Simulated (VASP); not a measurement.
A run of VASP 6.6.1 is set up as follows.

File INCAR:

```
SYSTEM = SO2
PREC = Accurate
ENCUT = 520
EDIFF = 1E-7
ISMEAR = 0
SIGMA = 0.1
LREAL = .FALSE.
LASPH = .TRUE.
NELM = 80
ALGO = Normal
ISIF = 2
LWAVE = .FALSE.
LCHARG = .TRUE.
LDIPOL = .TRUE.
IDIPOL = 3
DIPOL = 0.5 0.5 0.585
GGA = PE
IVDW = 12
LELF = .TRUE.
LVHAR = .TRUE.
LVACPOTAV = .TRUE.
NBANDS = 16
```

File KPOINTS:

```
Automatic mesh
0
G
  4 4 1
  0 0 0
```

Contents of POSCAR:

```
SO2
1.0
    5.4313155572      0.0000000000      0.0000000000
   -2.7156577786      4.7036572485      0.0000000000
    0.0000000000      0.0000000000     24.7653505824
O S
2 1
Direct
    0.4153194440      0.9363129653      0.5830241422
    0.4153858220      0.4795549421      0.5829873319
    0.2096199365      0.6049725422      0.5887375272
```

Potentials or basis: VASP PAW PBE potentials, release 64 (O, S).

Run with:

```bash
$ cat potpaw_PBE.64/O/POTCAR potpaw_PBE.64/S/POTCAR > POTCAR
$ mpirun -np 1 vasp_std > vasp.out
```

Q: Predict the ionisation potential of the upper face.

A: 6.79 eV.

Q: Estimate the largest force.

A: 7.521 eV/Å.

Q: What does it give for the gap between the frontier levels?

A: 1.74 eV.

Q: Estimate the dispersion energy per atom.

A: -0.027 eV.

Forces on the atoms (eV/Å):
```
O   -1.884 -4.174  0.574
O   -4.547  0.448  0.575
S    6.431  3.726 -1.149
```

Time and hardware: the PBE+D3(BJ) single point behind this (3 atoms in its input) needed 8.7 min of wall time on one MPI rank of Intel Xeon 8259CL. The host was shared with other jobs.
